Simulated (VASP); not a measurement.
Write the native input for VASP 6.6.1 that does the following.

* Task: single point
* Functional: PBE
* Potentials or basis: VASP PAW PBE potentials, release 64 (Mg_sv, O)
* Cutoff: 840 eV
* k mesh: 10 × 10 × 10
* Occupations: gaussian, width 0.02 eV
* Spin: no spin polarisation
* Dipole correction: no
* Further INCAR settings: ALGO = Normal; EDIFF = 1e-06; NBANDS = 15

The structure of MgO lies in POSCAR:

```
MgO
1.0
    0.0000000000      2.1085000000      2.1085000000
    2.1085000000      0.0000000000      2.1085000000
    2.1085000000      2.1085000000      0.0000000000
Mg O
1 1
Direct
    0.0000000000      0.0000000000      0.0000000000
    0.5000000000      0.5000000000      0.5000000000
```

The input as run:

INCAR

```
ALGO = Normal
EDIFF = 1E-6
ENCUT = 840
GGA = PE
GGA_COMPAT = False
ISIF = 2
ISMEAR = 0
LASPH = True
LCHARG = False
LREAL = False
LWAVE = False
NBANDS = 15
NELM = 120
PREC = Accurate
SIGMA = 0.02
```

KPOINTS

```
k-points
0
Gamma
  10 10 10
```

Potentials or basis: VASP PAW PBE potentials, release 64 (Mg_sv, O).

Command:

```sh
$ cat potpaw_PBE.64/Mg_sv/POTCAR potpaw_PBE.64/O/POTCAR > POTCAR
$ mpirun -np 1 vasp_std > vasp.out
```

It gave:

The pressure is 4.2 GPa and the band gap on the k mesh is 4.71 eV.

Caveat: the cell stands under pressure.

Run time: 12 s on 1 thread of Intel(R) Xeon(R) 6975P-C (Granite Rapids), with other jobs on the host, peak memory 0.16 GiB.
